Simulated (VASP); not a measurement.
# PrScO (P4/mmm) in VASP: further runs

The runs below take PrScO through single point, with PBE.

Program: VASP 6.6.1. These are calculated values, not measurements. Logs are shortened: lines on timing, memory, paths and dates and some standing lists are left out, and cuts for length are marked.

## Step 1: The cell of the first run

The structure is tetragonal, space group P4/mmm (No. 123). Conventional cell: a = 3.163 Å, b = 3.163 Å, c = 5.502 Å, α = 90.00°, β = 90.00°, γ = 90.00°. Within 3.6 Å of Pr (site symmetry 4/mmm) lie 2 O at 2.75 Å and 4 Pr at 3.16 Å and 8 Sc at 3.55 Å. Within 3.0 Å of Sc (site symmetry 4/mmm) lie 4 O at 2.24 Å. Within 3.0 Å of O (site symmetry 4/mmm) lie 4 Sc at 2.24 Å and 2 Pr at 2.75 Å.

The cell was generated, and may not be a known phase.

## Step 2: Single point, PBE

Contents of INCAR:

```
PREC = Accurate ; ENCUT = 600
EDIFF = 1E-6 ; ISMEAR = 0
SIGMA = 0.1 ; LREAL = False
LASPH = True ; NELM = 200
ALGO = Normal ; ISIF = 2
LWAVE = False ; LCHARG = False
GGA = PE ; NBANDS = 21
GGA_COMPAT = False ; LMAXMIX = 6
```

Contents of KPOINTS:

```
regular mesh
0
Gamma
  12 12 6
```

Contents of POSCAR:

```
PrScO
1.0
    3.1627893374      0.0000000000      0.0000000000
    0.0000000000      3.1627893374      0.0000000000
    0.0000000000      0.0000000000      5.5016773405
Pr Sc O
1 1 1
Direct
    0.0000000000      0.0000000000      0.5000000000
    0.5000000000      0.5000000000      0.0000000000
    0.0000000000      0.0000000000      0.0000000000
```

Potentials or basis: VASP PAW PBE potentials, release 64 (Pr_3, Sc_sv, O), 4f in core.

On the command line:

```
> cat potpaw_PBE.64/Pr_3/POTCAR potpaw_PBE.64/Sc_sv/POTCAR potpaw_PBE.64/O/POTCAR > POTCAR
> mpirun -np 1 vasp_std > vasp.out
```

OUTCAR:

```text
PREC = Accurate
   ENCUT = 600
   EDIFF = 1E-6
   ISMEAR = 0
   LREAL = False
   LASPH = True
   NELM = 200
   ISIF = 2
   GGA = PE

 ion  position               nearest neighbor table
   1  0.000  0.000  0.500-   3 2.75   3 2.75   2 3.55   2 3.55   2 3.55   2 3.55   2 3.55   2 3.55
                             2 3.55   2 3.55
   2  0.500  0.500  0.000-   3 2.24   3 2.24   3 2.24   3 2.24   1 3.55   1 3.55   1 3.55   1 3.55
                             1 3.55   1 3.55   1 3.55   1 3.55
   3  0.000  0.000  0.000-   2 2.24   2 2.24   2 2.24   2 2.24   1 2.75   1 2.75

  LATTYP: Found a simple tetragonal cell.
 ALAT       =     3.1627893374
 C/A-ratio  =     1.7395016720

  Lattice vectors:

 A1 = (   3.1627893374,   0.0000000000,   0.0000000000)
 A2 = (   0.0000000000,   3.1627893374,   0.0000000000)
 A3 = (   0.0000000000,   0.0000000000,   5.5016773405)

Analysis of symmetry for initial positions (statically):
=====================================================================
 Subroutine PRICEL returns:
 Original cell was already a primitive cell.

 Routine SETGRP: Setting up the symmetry group for a
 simple tetragonal supercell.

 Subroutine GETGRP returns: Found 16 space group operations
 (whereof 16 operations were pure point group operations)
 out of a pool of 16 trial point group operations.

The static configuration has the point symmetry D_4h.

Analysis of symmetry for dynamics (positions and initial velocities):
=====================================================================
 Subroutine PRICEL returns:
 Original cell was already a primitive cell.

 Routine SETGRP: Setting up the symmetry group for a
 simple tetragonal supercell.

 Subroutine GETGRP returns: Found 16 space group operations
 (whereof 16 operations were pure point group operations)
 out of a pool of 16 trial point group operations.

The dynamic configuration has the point symmetry D_4h.

 Subroutine INISYM returns: Found 16 space group operations
 (whereof 16 operations are pure point group operations),
 and found     1 'primitive' translations

----------------------------------------------------------------------------------------

                                     Primitive cell

  volume of cell :      55.0346

  direct lattice vectors                    reciprocal lattice vectors
     3.162789337  0.000000000  0.000000000     0.316176607  0.000000000  0.000000000
     0.000000000  3.162789337  0.000000000     0.000000000  0.316176607  0.000000000
[... 81 lines left out ...]
   ISPIN  =      1    spin polarized calculation?
   LNONCOLLINEAR =      F non collinear calculations
   LSORBIT =      F    spin-orbit coupling
   LASPH  =      T    aspherical Exc in radial PAW
   ENCUT  =  600.0 eV  44.10 Ry    6.64 a.u.   6.32  6.32 10.99*2*pi/ulx,y,z
   NELM   =    200;   NELMIN=  2; NELMDL= -5     # of ELM steps
   EDIFF  = 0.1E-05   stopping-criterion for ELM
   LREAL  =      F    real-space projection
   EDIFFG = 0.1E-04   stopping-criterion for IOM
   NSW    =      0    number of steps for IOM
   IBRION =     -1    ionic relax: 0-MD 1-quasi-New 2-CG
   NFREE  =      0    steps in history (QN), initial steepest desc. (CG)
   ISIF   =      2    stress and relaxation
   ISYM   =      2    0-nonsym 1-usesym 2-fastsym
   POTIM  = 0.5000    time-step for ionic-motion
   TEBEG  =    0.0;   TEEND  =   0.0 temperature during run
   PSTRESS=    0.0 pullay stress
   NELECT =      28.0000    total number of electrons
   NUPDOWN=      -1.0000    fix difference up-down
   EMIN   =  10.00;   EMAX   =-10.00  energy-range for DOS
   EFERMI =   0.00;   METHOD = LEGACY
   ISMEAR =     0;   SIGMA  =   0.10  broadening in eV -4-tet -1-fermi 0-gaus
   EFERMI_NEDOS =   21; number of points for ismear=-14 and -15
   IALGO  =     38    algorithm
   IMIX   =      4    mixing-type and parameters
     AMIX     =   0.40;   BMIX     =  1.00
     AMIX_MAG =   1.60;   BMIX_MAG =  1.00
  volume/ion in A,a.u.               =      18.34       123.80
  Fermi-wavevector in a.u.,A,eV,Ry     =   1.306920  2.469720 23.239289  1.708040
  Thomas-Fermi vector in A             =   2.437689
   LORBIT       =      0    0 simple, 1 ext, 2 COOP (PROOUT), +10 PAW based schemes
   GGA     = PE    functional components
   LHFCALC =     F    Hartree Fock is set to
   AEXX    =    0.0000 exact exchange contribution
   IVDW    =     0    specifies the selected vdW correction
   LEPSILON=     F    determine dielectric tensor
   LRPA    =     F    only Hartree local field effects (RPA)
 non-spin polarized calculation
 Gauss-broadening in eV      SIGMA  =   0.10
  energy-cutoff  :      600.00
  volume of cell :       55.03
 maximum number of plane-waves:      1854
 NGX is ok and might be reduce to    28
   NGX = 13   NGY = 13   NGZ = 21

 number of electron      27.9999998 magnetization

 Free energy of the ion-electron system (eV)
  ---------------------------------------------------
  ext. energy  EPLUGINS =         0.00000000
  ---------------------------------------------------
  free energy    TOTEN  =       -21.44894272 eV

  energy without entropy =      -21.43685737  energy(sigma->0) =      -21.44290004

 E-fermi :   5.4110     XC(G=0): -10.8246

 val. band max:        5.4018885895   @ k =   0.3333   0.3333   0.3333
 cond. band min:       5.4115199592   @ k =   0.2500   0.1667   0.0000
 fundamental gap:      0.0096313697
 Fermi energy:         5.4110316898

 k-point     1 :       0.0000    0.0000    0.0000
  band No.  band energies     occupation
      1     -44.5776      2.00000
      2     -30.7705      2.00000
      3     -23.1462      2.00000
      4     -23.1352      2.00000
      5     -23.1352      2.00000
      6     -14.4368      2.00000
[... 565 lines left out ...]
     20       9.3328      0.00000
     21       9.9805      0.00000

 [... further k-points ...]
[... 5 lines left out ...]
  --------------------------------------------------------------------------------------
  -------------------------------------------------------------------------------------
  Total        0.1200234      0.1200234     -0.0048925      0.0000000      0.0000000      0.0000000
  in kB        3.4941441      3.4941441     -0.1424304      0.0000000      0.0000000      0.0000000
  external PRESSURE =       2.2819526 kB  Pullay stress =       0.0000000 kB

 VOLUME and BASIS-vectors are now :
 -----------------------------------------------------------------------------
  energy-cutoff  :      600.00
  volume of cell :       55.03
      direct lattice vectors                 reciprocal lattice vectors
     3.162789337  0.000000000  0.000000000     0.316176607  0.000000000  0.000000000
     0.000000000  3.162789337  0.000000000     0.000000000  0.316176607  0.000000000
     0.000000000  0.000000000  5.501677340     0.000000000  0.000000000  0.181762749

 POSITION                                       TOTAL-FORCE (eV/Angst)
 -----------------------------------------------------------------------------------
      0.00000      0.00000      2.75084         0.000000      0.000000      0.000000
      1.58139      1.58139      0.00000         0.000000      0.000000      0.000000
      0.00000      0.00000      0.00000         0.000000      0.000000      0.000000
 -----------------------------------------------------------------------------------
    total drift:                                0.000000      0.000000     -0.000000

  FREE ENERGIE OF THE ION-ELECTRON SYSTEM (eV)
  ---------------------------------------------------
  free  energy   TOTEN  =       -21.4489427228 eV

  energy  without entropy=      -21.4368573650  energy(sigma->0) =      -21.44290004
```

OSZICAR:

```text
N       E                     dE             d eps       ncg     rms          rms(c)
DAV:   1     0.332630698358E+03    0.33263E+03   -0.14920E+04  4720   0.153E+03
DAV:   2     0.883085821024E+01   -0.32380E+03   -0.31461E+03  4802   0.445E+02
DAV:   3    -0.240068268136E+02   -0.32838E+02   -0.31727E+02  8048   0.127E+02
DAV:   4    -0.256086899960E+02   -0.16019E+01   -0.15722E+01  7199   0.242E+01
DAV:   5    -0.256617549037E+02   -0.53065E-01   -0.53014E-01  6298   0.334E+00    0.127E+01
DAV:   6    -0.216447235387E+02    0.40170E+01   -0.20029E+01  7436   0.355E+01    0.589E+00
DAV:   7    -0.215075394652E+02    0.13718E+00   -0.19821E+00  7327   0.110E+01    0.344E+00
DAV:   8    -0.215284536705E+02   -0.20914E-01   -0.79892E-01  7272   0.769E+00    0.175E+00
DAV:   9    -0.214600216696E+02    0.68432E-01   -0.14893E-01  7229   0.290E+00    0.679E-01
DAV:  10    -0.214493721851E+02    0.10649E-01   -0.77064E-02  7085   0.218E+00    0.242E-01
DAV:  11    -0.214489394192E+02    0.43277E-03   -0.37103E-03  7167   0.423E-01    0.565E-02
DAV:  12    -0.214489852053E+02   -0.45786E-04   -0.10595E-04  7245   0.745E-02    0.510E-02
DAV:  13    -0.214489428657E+02    0.42340E-04   -0.18534E-04  6900   0.130E-01    0.732E-03
DAV:  14    -0.214489427228E+02    0.14282E-06   -0.25073E-06  4498   0.125E-02
   1 F= -.21448943E+02 E0= -.21442900E+02  d E =-.120854E-01
```

stdout:

```text
POSCAR found type information on POSCAR PrScO
 POSCAR found :  3 types and       3 ions
 scaLAPACK will be used
 LDA part: xc-table for (Slater+PW92), standard interpolation
 POSCAR, INCAR and KPOINTS ok, starting setup
 FFT: planning ... GRIDC
 FFT: planning ... GRID_SOFT
 FFT: planning ... GRID
 WAVECAR not read
 entering main loop
```

Run time: 2.6 min. Hardware: 1 thread of Intel Xeon Platinum 8259CL at 2.50GHz (Skylake/Cascade Lake), shared host; peak memory 0.32 GiB.

What came out:

```yaml
Free_energy: -21.4489 eV
Pressure: 0.2 GPa
Band_gap_on_the_k_mesh: zero (bands 14 and 15 overlap by 1.82 eV)
```

Stress tensor (GPa, compression positive):
```
 0.35  0.00  0.00
 0.00  0.35  0.00
 0.00  0.00 -0.01
```

Caveat: spin-orbit coupling is left out, which moves the levels of the heavy elements; the 4f electrons are frozen in the core, so they carry no moment and show no levels; the run has no spin polarisation.

(Part 1 of 2 ends here.)

The gap in the log of VASP goes by the Fermi energy; the results here count the filled bands.